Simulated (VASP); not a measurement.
# Na16AsS7 (a cell with a defect) in VASP: electric field gradients with PBE

Aim: the electric field gradients of Na16AsS7 (a cell with a defect) with PBE.

Program: VASP 6.6.1. These are calculated values, not measurements. Logs are shortened: lines on timing, memory, paths and dates and some standing lists are left out, and cuts for length are marked.

## Step 1: The cell of the first run

The cell holds a defect, 24 atoms: a = 9.190 Å, b = 9.190 Å, c = 9.190 Å, α = 60.00°, β = 60.00°, γ = 60.00°.

## Step 2: Electric field gradients, PBE, collinear spin

File INCAR:

```
PREC = Accurate ; ENCUT = 520
EDIFF = 1E-8 ; ISMEAR = -1
SIGMA = 0.01 ; LREAL = Auto
LASPH = True ; NELM = 150
ALGO = Normal ; ISIF = 2
LWAVE = False ; LCHARG = False
ISPIN = 2 ; MAGMOM = 0 0 0 0 0 0 0 0 0 0 0 0 0 0 0 0 1 0 0 0 0 0 0 0
LORBIT = 11 ; GGA = PE
LEFG = True ; NBANDS = 102
```

File KPOINTS:

```
regular mesh
0
Gamma
  3 3 3
```

File POSCAR:

```
Na16AsS7
1.0
    0.0000000000      6.4983089786      6.4983089786
    6.4983089786      0.0000000000      6.4983089786
    6.4983089786      6.4983089786      0.0000000000
Na As S
16 1 7
Direct
    0.1250000000      0.1250000000      0.1250000000
    0.1250000000      0.1250000000      0.6250000000
    0.1250000000      0.6250000000      0.1250000000
    0.1250000000      0.6250000000      0.6250000000
    0.6250000000      0.1250000000      0.1250000000
    0.6250000000      0.1250000000      0.6250000000
    0.6250000000      0.6250000000      0.1250000000
    0.6250000000      0.6250000000      0.6250000000
    0.3750000000      0.3750000000      0.3750000000
    0.3750000000      0.3750000000      0.8750000000
    0.3750000000      0.8750000000      0.3750000000
    0.3750000000      0.8750000000      0.8750000000
    0.8750000000      0.3750000000      0.3750000000
    0.8750000000      0.3750000000      0.8750000000
    0.8750000000      0.8750000000      0.3750000000
    0.8750000000      0.8750000000      0.8750000000
    0.0000000000      0.0000000000      0.0000000000
    0.0000000000      0.0000000000      0.5000000000
    0.0000000000      0.5000000000      0.0000000000
    0.0000000000      0.5000000000      0.5000000000
    0.5000000000      0.0000000000      0.0000000000
    0.5000000000      0.0000000000      0.5000000000
    0.5000000000      0.5000000000      0.0000000000
    0.5000000000      0.5000000000      0.5000000000
```

Potentials or basis: VASP PAW PBE potentials, release 64 (Na_pv, As, S).

Command:

```sh
> cat potpaw_PBE.64/Na_pv/POTCAR potpaw_PBE.64/As/POTCAR potpaw_PBE.64/S/POTCAR > POTCAR
> mpirun -np 1 vasp_std > vasp.out
```

OUTCAR:

```text
PREC = Accurate
   ENCUT = 520
   EDIFF = 1E-8
   ISMEAR = -1
   LREAL = Auto
   LASPH = True
   NELM = 150
   ISIF = 2
   ISPIN = 2
   LORBIT = 11
   GGA = PE

 ion  position               nearest neighbor table
   1  0.125  0.125  0.125-  17 2.81
   2  0.125  0.125  0.625-  17 2.81
   3  0.125  0.625  0.125-  17 2.81
   4  0.125  0.625  0.625-
   5  0.625  0.125  0.125-  17 2.81
   6  0.625  0.125  0.625-
   7  0.625  0.625  0.125-
   8  0.625  0.625  0.625-
   9  0.375  0.375  0.375-
  10  0.375  0.375  0.875-
  11  0.375  0.875  0.375-
  12  0.375  0.875  0.875-  17 2.81
  13  0.875  0.375  0.375-
  14  0.875  0.375  0.875-  17 2.81
  15  0.875  0.875  0.375-  17 2.81
  16  0.875  0.875  0.875-  17 2.81
  17  0.000  0.000  0.000-   1 2.81   2 2.81   3 2.81   5 2.81  12 2.81  14 2.81  15 2.81  16 2.81

  18  0.000  0.000  0.500-
  19  0.000  0.500  0.000-
  20  0.000  0.500  0.500-
  21  0.500  0.000  0.000-
  22  0.500  0.000  0.500-
  23  0.500  0.500  0.000-
  24  0.500  0.500  0.500-

  LATTYP: Found a face centered cubic cell.
 ALAT       =    12.9966179572

  Lattice vectors:

 A1 = (   0.0000000000,   6.4983089786,   6.4983089786)
 A2 = (   6.4983089786,   0.0000000000,   6.4983089786)
 A3 = (   6.4983089786,   6.4983089786,   0.0000000000)

Analysis of symmetry for initial positions (statically):
=====================================================================
 Subroutine PRICEL returns:
 Original cell was already a primitive cell.

 Routine SETGRP: Setting up the symmetry group for a
 face centered cubic supercell.

 Subroutine GETGRP returns: Found 48 space group operations
 (whereof 48 operations were pure point group operations)
 out of a pool of 48 trial point group operations.

The static configuration has the point symmetry O_h .

Analysis of symmetry for dynamics (positions and initial velocities):
=====================================================================
 Subroutine PRICEL returns:
 Original cell was already a primitive cell.

 Routine SETGRP: Setting up the symmetry group for a
 face centered cubic supercell.

 Subroutine GETGRP returns: Found 48 space group operations
 (whereof 48 operations were pure point group operations)
 out of a pool of 48 trial point group operations.

The dynamic configuration has the point symmetry O_h .

Analysis of structural, dynamic, and magnetic symmetry:
=====================================================================
 Subroutine PRICEL returns:
 Original cell was already a primitive cell.

 Routine SETGRP: Setting up the symmetry group for a
 face centered cubic supercell.

 Subroutine GETGRP returns: Found 48 space group operations
 (whereof 48 operations were pure point group operations)
 out of a pool of 48 trial point group operations.

The overall configuration has the point symmetry O_h .

 Subroutine INISYM returns: Found 48 space group operations
 (whereof 48 operations are pure point group operations),
 and found     1 'primitive' translations

----------------------------------------------------------------------------------------

                                     Primitive cell

  volume of cell :     548.8214

  direct lattice vectors                    reciprocal lattice vectors
     0.000000000  6.498308979  6.498308979    -0.076943094  0.076943094  0.076943094
     6.498308979  0.000000000  6.498308979     0.076943094 -0.076943094  0.076943094
     6.498308979  6.498308979  0.000000000     0.076943094  0.076943094 -0.076943094

  length of vectors
     9.189996690  9.189996690  9.189996690     0.133269348  0.133269348  0.133269348

  position of ions in fractional coordinates (direct lattice)
     0.125000000  0.125000000  0.125000000
     0.125000000  0.125000000  0.625000000
     0.125000000  0.625000000  0.125000000
[... 136 lines left out ...]

 number of electron     158.9999838 magnetization       1.0000000

 Free energy of the ion-electron system (eV)
  ---------------------------------------------------
  ext. energy  EPLUGINS =         0.00000000
  ---------------------------------------------------
  free energy    TOTEN  =       -77.02501037 eV

  energy without entropy =      -77.01937318  energy(sigma->0) =      -77.02219178

 E-fermi :   0.9895     XC(G=0):  -7.9490

 val. band max:        0.9861106354   @ k =  -0.3333   0.3333   0.0000
 cond. band min:       1.0495144040   @ k =   0.3333   0.0000   0.0000
 fundamental gap:      0.0634037686
 Fermi energy:         0.9894872296

 spin component 1

 k-point     1 :       0.0000    0.0000    0.0000
  band No.  band energies     occupation
      1     -21.9440      1.00000
      2     -21.9389      1.00000
      3     -21.9389      1.00000
      4     -21.9279      1.00000
      5     -21.9279      1.00000
      6     -21.9279      1.00000
[... 365 lines left out ...]
     90       6.6034      0.00000
     91       6.7034      0.00000
 Fermi energy:         0.9894872296

 spin component 2

 k-point     1 :       0.0000    0.0000    0.0000
  band No.  band energies     occupation
      1     -21.9426      1.00000
      2     -21.9389      1.00000
      3     -21.9389      1.00000
      4     -21.9273      1.00000
      5     -21.9273      1.00000
      6     -21.9273      1.00000
[... 365 lines left out ...]
     90       6.6447      0.00000
     91       6.7373      0.00000
 [bands above 91 left out]

------------------------ aborting loop because EDIFF is reached ----------------------------------------

  FORCE on cell =-STRESS in cart. coord.  units (eV):
  Direction    XX          YY          ZZ          XY          YZ          ZX
  --------------------------------------------------------------------------------------
  -------------------------------------------------------------------------------------
  Total        6.3511645      6.3511645      6.3511645     -0.0000000     -0.0000000      0.0000000
  in kB       18.5409880     18.5409880     18.5409880     -0.0000000     -0.0000000      0.0000000
  external PRESSURE =      18.5409880 kB  Pullay stress =       0.0000000 kB

 VOLUME and BASIS-vectors are now :
 -----------------------------------------------------------------------------
  energy-cutoff  :      520.00
  volume of cell :      548.82
      direct lattice vectors                 reciprocal lattice vectors
     0.000000000  6.498308979  6.498308979    -0.076943094  0.076943094  0.076943094
     6.498308979  0.000000000  6.498308979     0.076943094 -0.076943094  0.076943094
     6.498308979  6.498308979  0.000000000     0.076943094  0.076943094 -0.076943094

 POSITION                                       TOTAL-FORCE (eV/Angst)
 -----------------------------------------------------------------------------------
      1.62458      1.62458      1.62458         0.194701      0.194701      0.194701
      4.87373      4.87373      1.62458        -0.194701     -0.194701      0.194701
      4.87373      1.62458      4.87373        -0.194701      0.194701     -0.194701
      8.12289      4.87373      4.87373        -0.005914      0.005914      0.005914
      1.62458      4.87373      4.87373         0.194701     -0.194701     -0.194701
      4.87373      8.12289      4.87373         0.005914     -0.005914      0.005914
[... 16 lines left out ...]
      3.24915      3.24915      6.49831         0.000000     -0.000000     -0.000000
      6.49831      6.49831      6.49831         0.000000     -0.000000     -0.000000
 -----------------------------------------------------------------------------------
    total drift:                                0.000000      0.000000      0.000000

  FREE ENERGIE OF THE ION-ELECTRON SYSTEM (eV)
  ---------------------------------------------------
  free  energy   TOTEN  =       -77.0250103693 eV

  energy  without entropy=      -77.0193731834  energy(sigma->0) =      -77.02219178

 Electric field gradients (V/A^2)
---------------------------------------------------------------------
 ion       V_xx      V_yy      V_zz      V_xy      V_xz      V_yz
---------------------------------------------------------------------
   1       0.000    -0.000    -0.000    -0.185    -0.185    -0.185
   2       0.000     0.000    -0.000    -0.185     0.179     0.179
   3       0.000    -0.000     0.000     0.179    -0.185     0.179
   4       0.000    -0.000    -0.000     0.014     0.014    -0.020
   5      -0.000     0.000     0.000     0.179     0.179    -0.185
   6      -0.000     0.000    -0.000     0.014    -0.020     0.014
[... 16 lines left out ...]
  23       1.905     1.905    -3.809    -6.455    -0.000    -0.000
  24       0.000     0.000     0.000    -0.000    -0.000    -0.000
---------------------------------------------------------------------

 Electric field gradients after diagonalization (V/A^2)
 (convention: |V_zz| > |V_xx| > |V_yy|)
----------------------------------------------------------------------
 ion       V_xx      V_yy      V_zz     asymmetry (V_yy - V_xx)/ V_zz
----------------------------------------------------------------------
   1       0.185     0.185    -0.371       0.000
   2       0.185     0.177    -0.363       0.022
   3       0.185     0.177    -0.363       0.022
   4       0.020     0.012    -0.032       0.245
   5       0.185     0.177    -0.363       0.022
   6       0.020     0.012    -0.032       0.245
[... 16 lines left out ...]
  23      -4.550    -3.809     8.360       0.089
  24       0.000     0.000    -0.001       0.000
----------------------------------------------------------------------

           NMR quadrupolar parameters

 Cq : quadrupolar parameter    Cq=e*Q*V_zz/h
 eta: asymmetry parameters     (V_yy - V_xx)/ V_zz
 Q  : nuclear electric quadrupole moment in mb (millibarn)
----------------------------------------------------------------------
 ion       Cq(MHz)       eta       Q (mb)
----------------------------------------------------------------------
   1      -0.001       0.000       1.000
   2      -0.001       0.022       1.000
   3      -0.001       0.022       1.000
   4      -0.000       0.245       1.000
   5      -0.001       0.022       1.000
   6      -0.000       0.245       1.000
[... 16 lines left out ...]
  23       0.020       0.089       1.000
  24      -0.000       0.000       1.000
----------------------------------------------------------------------

 total charge

# of ion       s       p       d       tot
------------------------------------------
    1        0.076   5.993   0.000   6.069
    2        0.076   5.993   0.000   6.069
    3        0.076   5.993   0.000   6.069
    4        0.068   5.989   0.000   6.057
    5        0.076   5.993   0.000   6.069
    6        0.068   5.989   0.000   6.057
[... 16 lines left out ...]
   23        1.312   2.434   0.000   3.747
   24        1.310   2.439   0.000   3.749
--------------------------------------------------
tot         11.557 114.487   0.001 126.044

 magnetization (x)

# of ion       s       p       d       tot
------------------------------------------
    1       -0.000   0.002   0.000   0.002
    2       -0.000   0.002   0.000   0.002
    3       -0.000   0.002   0.000   0.002
    4       -0.000  -0.000   0.000  -0.000
    5       -0.000   0.002   0.000   0.002
    6       -0.000  -0.000   0.000  -0.000
[... 16 lines left out ...]
   23        0.000   0.022   0.000   0.022
   24       -0.000  -0.000   0.000  -0.000
--------------------------------------------------
tot          0.004   0.458   0.000   0.462
```

Wall time 27 min (1 thread of Intel Xeon Platinum 8488C (Sapphire Rapids), shared host); peak memory 1.1 GiB.

Results:

* Free energy: -77.0250 eV
* Pressure: 1.9 GPa
* Largest force: 0.337 eV/Å
* Band gap on the k mesh: zero (filled and empty bands overlap)
* Net moment: 1.00 μB per cell
* Site moments: Na +0.00, -0.00 (each value once); As +0.31; S +0.02, -0.00 (each value once) μB
* Largest electric field gradient by atom: Na -0.4, -0.0 (each value once); As -0.0; S +8.4, -0.0 (each value once) V/Å²
* Valence electrons inside the program's atomic spheres: Na 6.07, 6.06 (each value once); As 2.81; S 3.75

Forces in eV/Å, atoms in the order of the input:
```
Na   0.195  0.195  0.195
Na  -0.195 -0.195  0.195
Na  -0.195  0.195 -0.195
Na  -0.006  0.006  0.006
Na   0.195 -0.195 -0.195
Na   0.006 -0.006  0.006
Na   0.006  0.006 -0.006
Na  -0.006 -0.006 -0.006
Na   0.006  0.006  0.006
Na  -0.006 -0.006  0.006
Na  -0.006  0.006 -0.006
Na  -0.195  0.195  0.195
Na   0.006 -0.006 -0.006
Na   0.195 -0.195  0.195
Na   0.195  0.195 -0.195
Na  -0.195 -0.195 -0.195
As   0.000  0.000  0.000
S    0.000  0.000  0.000
S    0.000  0.000  0.000
S    0.000  0.000  0.000
S    0.000  0.000  0.000
S    0.000  0.000  0.000
S    0.000  0.000  0.000
S    0.000  0.000  0.000
```

Electric field gradients, principal values (V/Å²):
| atom | least | middle | greatest (by size) |
| --- | --- | --- | --- |
| 1 Na | 0.185 | 0.185 | -0.371 |
| 2 Na | 0.177 | 0.185 | -0.363 |
| 3 Na | 0.177 | 0.185 | -0.363 |
| 4 Na | 0.012 | 0.020 | -0.032 |
| 5 Na | 0.177 | 0.185 | -0.363 |
| 6 Na | 0.012 | 0.020 | -0.032 |
| 7 Na | 0.012 | 0.020 | -0.032 |
| 8 Na | 0.020 | 0.020 | -0.040 |
| 9 Na | 0.020 | 0.020 | -0.040 |
| 10 Na | 0.012 | 0.020 | -0.032 |
| 11 Na | 0.012 | 0.020 | -0.032 |
| 12 Na | 0.177 | 0.185 | -0.363 |
| 13 Na | 0.012 | 0.020 | -0.032 |
| 14 Na | 0.177 | 0.185 | -0.363 |
| 15 Na | 0.177 | 0.185 | -0.363 |
| 16 Na | 0.185 | 0.185 | -0.371 |
| 17 As | 0.000 | 0.000 | 0.000 |
| 18 S | -3.809 | -4.550 | 8.359 |
| 19 S | -3.809 | -4.550 | 8.359 |
| 20 S | -3.809 | -4.550 | 8.360 |
| 21 S | -3.809 | -4.550 | 8.359 |
| 22 S | -3.809 | -4.550 | 8.360 |
| 23 S | -3.809 | -4.550 | 8.360 |
| 24 S | 0.000 | 0.000 | -0.001 |

Caveat: without QUAD_EFG the Cq values of the log hold for a quadrupole moment of 1 mb, not for the nuclei.

The gap in the log of VASP goes by the Fermi energy; the results here count the filled bands.